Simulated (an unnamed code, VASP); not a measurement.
## One calculation of GaS, two programs

The input INCAR:

```
SYSTEM = GaS
PREC = Accurate ; ENCUT = 500
EDIFF = 1E-6 ; ISMEAR = 0
SIGMA = 0.1 ; LREAL = .False.
LASPH = .True. ; NELM = 120
ALGO = Normal ; ISIF = 2
LWAVE = .False. ; LCHARG = .False.
GGA = PE ; IVDW = 12
NBANDS = 90 ; GGA_COMPAT = .False.
KPAR = 4
```

Contents of KPOINTS:

```
regular mesh
0
Gamma
  10 10 2
  0 0 0
```

Contents of POSCAR:

```
GaS
1.0
    7.1816521952      0.0000000000      0.0000000000
   -1.7954130488      3.1097466211      0.0000000000
    0.0000000000      0.0000000000     15.4187545500
Ga S
8 8
Direct
    0.1666666667      0.6666666667      0.1706489164
    0.6666666667      0.6666666667      0.1706489164
    0.3333333333      0.3333333333      0.6706489164
    0.8333333333      0.3333333333      0.6706489164
    0.1666666667      0.6666666667      0.3293510836
    0.6666666667      0.6666666667      0.3293510836
    0.3333333333      0.3333333333      0.8293510836
    0.8333333333      0.3333333333      0.8293510836
    0.1666666667      0.6666666667      0.6000444374
    0.6666666667      0.6666666667      0.6000444374
    0.3333333333      0.3333333333      0.1000444374
    0.8333333333      0.3333333333      0.1000444374
    0.1666666667      0.6666666667      0.8999555626
    0.6666666667      0.6666666667      0.8999555626
    0.3333333333      0.3333333333      0.3999555626
    0.8333333333      0.3333333333      0.3999555626
```

Input for the unnamed code:

```yaml
crystal:
  lattice:
    - [7.1816521952, 0.0, 0.0]
    - [-1.7954130488, 3.1097466211, 0.0]
    - [0.0, 0.0, 15.41875455]
  atoms:
    - { symbol: Ga, position: [0.1666666667, 0.6666666667, 0.1706489164] }
    - { symbol: Ga, position: [0.6666666667, 0.6666666667, 0.1706489164] }
    - { symbol: Ga, position: [0.3333333333, 0.3333333333, 0.6706489164] }
    - { symbol: Ga, position: [0.8333333333, 0.3333333333, 0.6706489164] }
    - { symbol: Ga, position: [0.1666666667, 0.6666666667, 0.3293510836] }
    - { symbol: Ga, position: [0.6666666667, 0.6666666667, 0.3293510836] }
    - { symbol: Ga, position: [0.3333333333, 0.3333333333, 0.8293510836] }
    - { symbol: Ga, position: [0.8333333333, 0.3333333333, 0.8293510836] }
    - { symbol: S, position: [0.1666666667, 0.6666666667, 0.6000444374] }
    - { symbol: S, position: [0.6666666667, 0.6666666667, 0.6000444374] }
    - { symbol: S, position: [0.3333333333, 0.3333333333, 0.1000444374] }
    - { symbol: S, position: [0.8333333333, 0.3333333333, 0.1000444374] }
    - { symbol: S, position: [0.1666666667, 0.6666666667, 0.8999555626] }
    - { symbol: S, position: [0.6666666667, 0.6666666667, 0.8999555626] }
    - { symbol: S, position: [0.3333333333, 0.3333333333, 0.3999555626] }
    - { symbol: S, position: [0.8333333333, 0.3333333333, 0.3999555626] }
basis:
  ecutwfc: 420
kpoints:
  mp_grid: { grid: [10, 10, 2] }
hamiltonian:
  xc: pbe
  dispersion: d3bj
scf:
  occupations: { method: gaussian, width: 0.1 }
output:
  forces: true
  stress: true
  eigenvalues: true
```

Alike in both runs: task single point; functional PBE; dispersion D3(BJ); k mesh 10 × 10 × 2; occupations gaussian, width 0.1 eV; no spin polarisation.

|  | VASP | unnamed code |
| --- | --- | --- |
| version | VASP 6.6.1 | unnamed code |
| potentials or method | VASP PAW PBE potentials, release 64 (Ga_d, S) | scalar-relativistic, plane waves, PAW |
| plane-wave cutoff (eV) | 500 | 420 |
| valence electrons in the cell | 152 | 152 |

|  | VASP | unnamed code | unnamed code less VASP |
| --- | --- | --- | --- |
| gap on the k mesh at the Fermi level (eV) | 1.56 | 1.54 | -0.015 |
| least direct gap on the mesh (eV) | 1.56 | 1.54 | -0.015 |
| pressure (GPa) | -0.1 | 0.0 | +0.04 |
| traceless stress, the component that is largest in VASP (GPa) | 0.09 | 0.05 | -0.043 |
| rms of the force components (eV/Å) | 0.003 | 0.007 | +0.0038 |

Atom by atom the forces differ by 0.004 eV/Å (rms over components).

How long it took:

|  | unnamed code | VASP |
| --- | --- | --- |
| wall time | 56 s | not given |
| run on | 2 threads | 4 cores (one MPI rank each) |
| processor | Arm Neoverse V1 | virtual AMD Turin |
| launch command | `dft run input.yaml --threads 2 --pin off --max-ram 5120MiB --backend cpu --events-out ev --progress --plain --runs-dir out` | `mpirun -np 4 vasp_std > vasp.out` |

Each time is that of a single run on a host shared with other jobs, which can slow it. A run may also have computed things that aren't shown. The unnamed code was a development build. These times show the scale of the cost.
